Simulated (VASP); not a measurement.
# MoS2 in VASP: a series of runs

MoS2 is run at these levels: PBEsol+D3(BJ), PBE; tasks: single point.

Program: VASP 6.6.1. These are calculated values, not measurements. Logs are shortened: lines on timing, memory, paths and dates and some standing lists are left out, and cuts for length are marked.

**1. The cell of the first run**

The cell holds a slab with vacuum, 9 atoms: a = 3.184 Å, b = 3.184 Å, c = 28.387 Å, α = 90.00°, β = 90.00°, γ = 120.00°.

**2. Single point, PBEsol+D3(BJ)**

The input, INCAR:

```
PREC = Accurate
ENCUT = 520
EDIFF = 1E-7
ISMEAR = -1
SIGMA = 0.05
LREAL = F
LASPH = T
NELM = 100
ALGO = Normal
ISIF = 2
LWAVE = F
LCHARG = T
GGA = PS
IVDW = 12
LELF = T
LVHAR = T
NBANDS = 49
```

The input, KPOINTS:

```
Automatic mesh
0
Gamma
  10 10 1
```

The input, POSCAR:

```
MoS2
1.0
    3.1840155185      0.0000000000      0.0000000000
   -1.5920077592      2.7574383250      0.0000000000
    0.0000000000      0.0000000000     28.3873198000
Mo S
3 6
Direct
    0.3333333333      0.6666666667      0.2281647700
    0.3333333333      0.6666666667      0.7718352300
    0.6666666667      0.3333333333      0.0000000000
    0.6666666667      0.3333333333      0.1734930900
    0.6666666667      0.3333333333      0.7171875100
    0.3333333333      0.6666666667      0.9453341200
    0.6666666667      0.3333333333      0.2828124900
    0.6666666667      0.3333333333      0.8265069100
    0.3333333333      0.6666666667      0.0546658800
```

Potentials or basis: VASP PAW PBE potentials, release 64 (Mo_sv, S).

Launch:

```
$ cat potpaw_PBE.64/Mo_sv/POTCAR potpaw_PBE.64/S/POTCAR > POTCAR
$ mpirun -np 1 vasp_std > vasp.out
```

OUTCAR:

```text
PREC = Accurate
   ENCUT = 520
   EDIFF = 1E-7
   ISMEAR = -1
   LREAL = F
   LASPH = T
   NELM = 100
   ISIF = 2
   GGA = PS
   IVDW = 12
 IVDW          = 12

 ion  position               nearest neighbor table
   1  0.333  0.667  0.228-   7 2.41   7 2.41   7 2.41   4 2.41   4 2.41   4 2.41
   2  0.333  0.667  0.772-   5 2.41   5 2.41   5 2.41   8 2.41   8 2.41   8 2.41
   3  0.667  0.333  0.000-   6 2.41   9 2.41   6 2.41   9 2.41   6 2.41   9 2.41
   4  0.667  0.333  0.173-   1 2.41   1 2.41   1 2.41
   5  0.667  0.333  0.717-   2 2.41   2 2.41   2 2.41
   6  0.333  0.667  0.945-   3 2.41   3 2.41   3 2.41
   7  0.667  0.333  0.283-   1 2.41   1 2.41   1 2.41
   8  0.667  0.333  0.827-   2 2.41   2 2.41   2 2.41
   9  0.333  0.667  0.055-   3 2.41   3 2.41   3 2.41

  LATTYP: Found a hexagonal cell.
 ALAT       =     3.1840155185
 C/A-ratio  =     8.9155720615

  Lattice vectors:

 A1 = (   3.1840155185,   0.0000000000,   0.0000000000)
 A2 = (  -1.5920077592,   2.7574383250,   0.0000000000)
 A3 = (   0.0000000000,   0.0000000000,  28.3873198000)

Analysis of symmetry for initial positions (statically):
=====================================================================
 Subroutine PRICEL returns:
 Original cell was already a primitive cell.

 Routine SETGRP: Setting up the symmetry group for a
 hexagonal supercell.

 Subroutine GETGRP returns: Found 12 space group operations
 (whereof 12 operations were pure point group operations)
 out of a pool of 24 trial point group operations.

The static configuration has the point symmetry D_3h.

Analysis of symmetry for dynamics (positions and initial velocities):
=====================================================================
 Subroutine PRICEL returns:
 Original cell was already a primitive cell.

 Routine SETGRP: Setting up the symmetry group for a
 hexagonal supercell.

 Subroutine GETGRP returns: Found 12 space group operations
 (whereof 12 operations were pure point group operations)
 out of a pool of 24 trial point group operations.

The dynamic configuration has the point symmetry D_3h.

 Subroutine INISYM returns: Found 12 space group operations
 (whereof 12 operations are pure point group operations),
 and found     1 'primitive' translations

----------------------------------------------------------------------------------------

                                     Primitive cell

  volume of cell :     249.2329

  direct lattice vectors                    reciprocal lattice vectors
     3.184015518  0.000000000  0.000000000     0.314068821  0.181327718  0.000000000
    -1.592007759  2.757438325  0.000000000     0.000000000  0.362655437  0.000000000
     0.000000000  0.000000000 28.387319800     0.000000000  0.000000000  0.035226996

  length of vectors
     3.184015518  3.184015518 28.387319800     0.362655437  0.362655437  0.035226996

  position of ions in fractional coordinates (direct lattice)
     0.333333333  0.666666667  0.228164770
     0.333333333  0.666666667  0.771835230
     0.666666667  0.333333333  0.000000000
     0.666666667  0.333333333  0.173493090
     0.666666667  0.333333333  0.717187510
     0.333333333  0.666666667  0.945334120
     0.666666667  0.333333333  0.282812490
     0.666666667  0.333333333  0.826506910
     0.333333333  0.666666667  0.054665880

  ion indices of the primitive-cell ions
   primitive index   ion index
                 1           1
                 2           2
                 3           3
                 4           4
                 5           5
                 6           6
                 7           7
                 8           8
                 9           9

----------------------------------------------------------------------------------------

 KPOINTS: Automatic mesh

Automatic generation of k-mesh.
 Grid dimensions read from file:
 generate k-points for:   10   10    1

 Generating k-lattice:

  Cartesian coordinates                     Fractional coordinates (reciprocal lattice)
     0.031406882  0.018132772  0.000000000     0.100000000  0.000000000  0.000000000
     0.000000000  0.036265544  0.000000000     0.000000000  0.100000000  0.000000000
     0.000000000  0.000000000  0.035226996     0.000000000  0.000000000  1.000000000

  Length of vectors
     0.036265544  0.036265544  0.035226996

  Shift w.r.t. Gamma in fractional coordinates (k-lattice)
     0.000000000  0.000000000  0.000000000

 Subroutine IBZKPT returns following result:
 ===========================================

 Found     14 irreducible k-points:

 Following reciprocal coordinates:
            Coordinates               Weight
  0.000000  0.000000  0.000000      1.000000
  0.100000  0.000000  0.000000      6.000000
  0.200000  0.000000  0.000000      6.000000
  0.300000  0.000000  0.000000      6.000000
  0.400000  0.000000  0.000000      6.000000
  0.500000  0.000000  0.000000      3.000000
  0.100000  0.100000  0.000000      6.000000
  0.200000  0.100000  0.000000     12.000000
  0.300000  0.100000  0.000000     12.000000
  0.400000  0.100000  0.000000     12.000000
  0.200000  0.200000  0.000000      6.000000
  0.300000  0.200000  0.000000     12.000000
  0.400000  0.200000  0.000000      6.000000
  0.300000  0.300000  0.000000      6.000000
   k-points           NKPTS =     14   k-points in BZ     NKDIM =     14   number of bands    NBANDS=     49
   number of dos      NEDOS =    301   number of ions     NIONS =      9
   total plane-waves  NPLWV = 124416
   dimension x,y,z NGX =    24 NGY =   24 NGZ =  216
   dimension x,y,z NGXF=    48 NGYF=   48 NGZF=  432
   ions per type =               3   6
   NGX,Y,Z   is equivalent  to a cutoff of  12.53, 12.53, 12.65 a.u.
   NGXF,Y,Z  is equivalent  to a cutoff of  25.06, 25.06, 25.30 a.u.
 SYSTEM =  unknown system
   PREC   = accura    normal or accurate (medium, high low for compatibility)
   ISTART =      0    job   : 0-new  1-cont  2-samecut
   ICHARG =      2    charge: 1-file 2-atom 10-const
   ISPIN  =      1    spin polarized calculation?
   LNONCOLLINEAR =      F non collinear calculations
   LSORBIT =      F    spin-orbit coupling
   LASPH  =      T    aspherical Exc in radial PAW
   ENCUT  =  520.0 eV  38.22 Ry    6.18 a.u.   5.92  5.92 52.78*2*pi/ulx,y,z
   NELM   =    100;   NELMIN=  2; NELMDL= -5     # of ELM steps
   EDIFF  = 0.1E-06   stopping-criterion for ELM
   LREAL  =      F    real-space projection
   EDIFFG = 0.1E-05   stopping-criterion for IOM
   NSW    =      0    number of steps for IOM
   IBRION =     -1    ionic relax: 0-MD 1-quasi-New 2-CG
   NFREE  =      0    steps in history (QN), initial steepest desc. (CG)
   ISIF   =      2    stress and relaxation
   ISYM   =      2    0-nonsym 1-usesym 2-fastsym
   POTIM  = 0.5000    time-step for ionic-motion
   TEBEG  =    0.0;   TEEND  =   0.0 temperature during run
   PSTRESS=    0.0 pullay stress
   NELECT =      78.0000    total number of electrons
   NUPDOWN=      -1.0000    fix difference up-down
   EMIN   =  10.00;   EMAX   =-10.00  energy-range for DOS
   EFERMI =   0.00;   METHOD = LEGACY
   ISMEAR =    -1;   SIGMA  =   0.05  broadening in eV -4-tet -1-fermi 0-gaus
   EFERMI_NEDOS =   21; number of points for ismear=-14 and -15
   IALGO  =     38    algorithm
   IMIX   =      4    mixing-type and parameters
     AMIX     =   0.40;   BMIX     =  1.00
     AMIX_MAG =   1.60;   BMIX_MAG =  1.00
  volume/ion in A,a.u.               =      27.69       186.88
  Fermi-wavevector in a.u.,A,eV,Ry     =   1.111487  2.100407 16.808697  1.235404
  Thomas-Fermi vector in A             =   2.248051
   LORBIT       =      0    0 simple, 1 ext, 2 COOP (PROOUT), +10 PAW based schemes
   GGA     = PS    functional components
   LHFCALC =     F    Hartree Fock is set to
   AEXX    =    0.0000 exact exchange contribution
   IVDW    =    12    specifies the selected vdW correction
   LEPSILON=     F    determine dielectric tensor
   LRPA    =     F    only Hartree local field effects (RPA)
 non-spin polarized calculation
  energy-cutoff  :      520.00
  volume of cell :      249.23
 maximum number of plane-waves:      6760
 NGX is ok and might be reduce to    24

 number of electron      77.9999999 magnetization

 Free energy of the ion-electron system (eV)
  ---------------------------------------------------
  ext. energy  EPLUGINS =         0.00000000
  ---------------------------------------------------
  free energy    TOTEN  =       -70.27351501 eV

  energy without entropy =      -70.27351472  energy(sigma->0) =      -70.27351487

 E-fermi :   3.2709     XC(G=0):  -7.5140

 val. band max:        2.6895086121   @ k =   0.0000   0.0000   0.0000
 cond. band min:       3.9962893918   @ k =   0.3000   0.3000   0.0000
 fundamental gap:      1.3067807798
 Fermi energy:         3.2709406405

 k-point     1 :       0.0000    0.0000    0.0000
  band No.  band energies     occupation
      1     -58.5244      2.00000
      2     -58.5238      2.00000
      3     -58.5238      2.00000
      4     -32.7037      2.00000
      5     -32.7031      2.00000
      6     -32.7031      2.00000
[... 41 lines left out ...]
     48       5.2947      0.00000
     49       5.3124      0.00000

 k-point     2 :       0.1000    0.0000    0.0000
  band No.  band energies     occupation
      1     -58.5208      2.00000
      2     -58.5202      2.00000
      3     -58.5202      2.00000
      4     -32.6965      2.00000
      5     -32.6959      2.00000
      6     -32.6959      2.00000
[... 41 lines left out ...]
     48       5.1589      0.00000
     49       5.2548      0.00000

 k-point     3 :       0.2000    0.0000    0.0000
  band No.  band energies     occupation
      1     -58.5113      2.00000
      2     -58.5107      2.00000
      3     -58.5107      2.00000
      4     -32.6776      2.00000
      5     -32.6769      2.00000
      6     -32.6769      2.00000
[... 561 lines left out ...]
     48       5.7905      0.00000
     49       6.6352      0.00000

 k-point    14 :       0.3000    0.3000    0.0000
  band No.  band energies     occupation
      1     -58.4824      2.00000
      2     -58.4818      2.00000
      3     -58.4818      2.00000
      4     -32.7928      2.00000
      5     -32.7920      2.00000
      6     -32.7920      2.00000
[... 41 lines left out ...]
     48       5.7162      0.00000
     49       6.9546      0.00000

------------------------ aborting loop because EDIFF is reached ----------------------------------------

 Edisp (eV)   -2.76770

 E8    (eV) :    -1.7581

  FORCE on cell =-STRESS in cart. coord.  units (eV):
  Direction    XX          YY          ZZ          XY          YZ          ZX
  --------------------------------------------------------------------------------------
  -------------------------------------------------------------------------------------
  Total      -7.04387    -7.04387    -3.87471    -0.00000     0.00000     0.00000
  in kB     -45.28106   -45.28106   -24.90834    -0.00000     0.00000     0.00000
  external pressure =      -38.49 kB  Pullay stress =        0.00 kB

 VOLUME and BASIS-vectors are now :
 -----------------------------------------------------------------------------
  energy-cutoff  :      520.00
  volume of cell :      249.23
      direct lattice vectors                 reciprocal lattice vectors
     3.184015518  0.000000000  0.000000000     0.314068821  0.181327718  0.000000000
    -1.592007759  2.757438325  0.000000000     0.000000000  0.362655437  0.000000000
     0.000000000  0.000000000 28.387319800     0.000000000  0.000000000  0.035226996

 POSITION                                       TOTAL-FORCE (eV/Angst)
 -----------------------------------------------------------------------------------
     -0.00000      1.83829      6.47699         0.000000      0.000000     -0.072500
     -0.00000      1.83829     21.91033         0.000000      0.000000      0.072500
      1.59201      0.91915      0.00000        -0.000000      0.000000      0.000000
      1.59201      0.91915      4.92500         0.000000      0.000000      0.095024
      1.59201      0.91915     20.35903        -0.000000      0.000000      0.212135
     -0.00000      1.83829     26.83550        -0.000000     -0.000000      0.109788
      1.59201      0.91915      8.02829        -0.000000     -0.000000     -0.212135
      1.59201      0.91915     23.46232         0.000000      0.000000     -0.095024
     -0.00000      1.83829      1.55182        -0.000000     -0.000000     -0.109788
 -----------------------------------------------------------------------------------
    total drift:                                0.000000     -0.000000      0.000000

  FREE ENERGIE OF THE ION-ELECTRON SYSTEM (eV)
  ---------------------------------------------------
  free  energy   TOTEN  =       -73.0412116634 eV

  energy  without entropy=      -73.0412113726  energy(sigma->0) =      -73.04121152
```

It took 4.5 min on 1 thread of AMD EPYC 7R13 (Zen 3), shared host; peak memory 0.38 GiB.

What came out:

| Quantity | Value |
| --- | --- |
| Free energy | -73.0412 eV |
| Largest force | 0.212 eV/Å |
| Band gap on the k mesh | 1.31 eV (least direct gap 1.89 eV) |
| Dispersion energy per atom | -0.308 eV |

Forces in eV/Å, atoms in the order of the input:
```
Mo   0.000  0.000 -0.072
Mo   0.000  0.000  0.072
Mo   0.000  0.000  0.000
S    0.000  0.000  0.095
S    0.000  0.000  0.212
S    0.000  0.000  0.110
S    0.000  0.000 -0.212
S    0.000  0.000 -0.095
S    0.000  0.000 -0.110
```

Caveat: three body term missing; there is no dipole correction, which matters where the two faces differ; the PAW data sets were made with another functional, which shifts forces and pressure a little.

**3. Single point, PBE**

The input, INCAR:

```
PREC     = Accurate       # precision mode
ENCUT    = 500            # plane-wave cutoff, eV
EDIFF    = 1E-6           # SCF threshold, eV
ISMEAR   = -1             # smearing method
SIGMA    = 0.05           # smearing width, eV
LREAL    = F              # projectors in reciprocal space
LASPH    = T              # aspherical terms in the spheres
NELM     = 120            # most SCF steps
ALGO     = Normal         # electronic algorithm
ISIF     = 2              # what is computed and relaxed
LWAVE    = F              # write WAVECAR
LCHARG   = T              # write CHGCAR
GGA      = PE             # functional
LELF     = T              # ELF
LVHAR    = T            
NBANDS   = 49             # bands
GGA_COMPAT= F
```

The input, KPOINTS:

```
Automatic mesh
0
Gamma
  7 7 1
```

The input, POSCAR:

```
MoS2
1.0
    3.1840155185     -0.0318401552      0.0000000000
   -1.6195821424      2.7733584026      0.0000000000
    0.0000000000      0.0000000000     28.3873198000
Mo S
3 6
Direct
    0.3326781448      0.6666387011      0.2608554210
    0.3326781448      0.6666387011      0.7391445790
    0.6692861278      0.3334530661      0.0000000000
    0.6640470281      0.3332097963      0.2058001723
    0.6640473253      0.3332095397      0.6840921276
    0.3379177712      0.6668820965      0.9449450947
    0.6640473253      0.3332095397      0.3159078724
    0.6640470281      0.3332097963      0.7941998277
    0.3379177712      0.6668820965      0.0550549053
```

Potentials or basis: VASP PAW PBE potentials, release 64 (Mo_sv, S).

Launch:

```
$ cat potpaw_PBE.64/Mo_sv/POTCAR potpaw_PBE.64/S/POTCAR > POTCAR
$ mpirun -np 1 vasp_std > vasp.out
```

Run time: 13 min. Hardware: 1 thread of Oxide Virtual Turin-like, shared host; peak memory 0.43 GiB.

It converged, with:

```
Free energy            : -65.5522 eV
Largest force          : 0.012 eV/Å
Band gap on the k mesh : 1.72 eV (least direct gap 2.07 eV)
```

Forces on the atoms (eV/Å):
```
Mo  -0.001  0.000  0.000
Mo  -0.001  0.000  0.000
Mo   0.001  0.000  0.000
S    0.000  0.000  0.012
S    0.000  0.000  0.012
S    0.000  0.000  0.012
S    0.000  0.000 -0.012
S    0.000  0.000 -0.012
S    0.000  0.000 -0.012
```

Levels at points of the mesh, in eV from the valence-band top:
```tsv
k point	band 36	band 37	band 38	band 39	band 40	band 41	band 42	band 43
(0.00, 0.00, 0.00)	-1.57	-0.28	-0.13	0.00	2.56	2.56	2.56	2.67
```

Caveat: there is no dipole correction, which matters where the two faces differ.
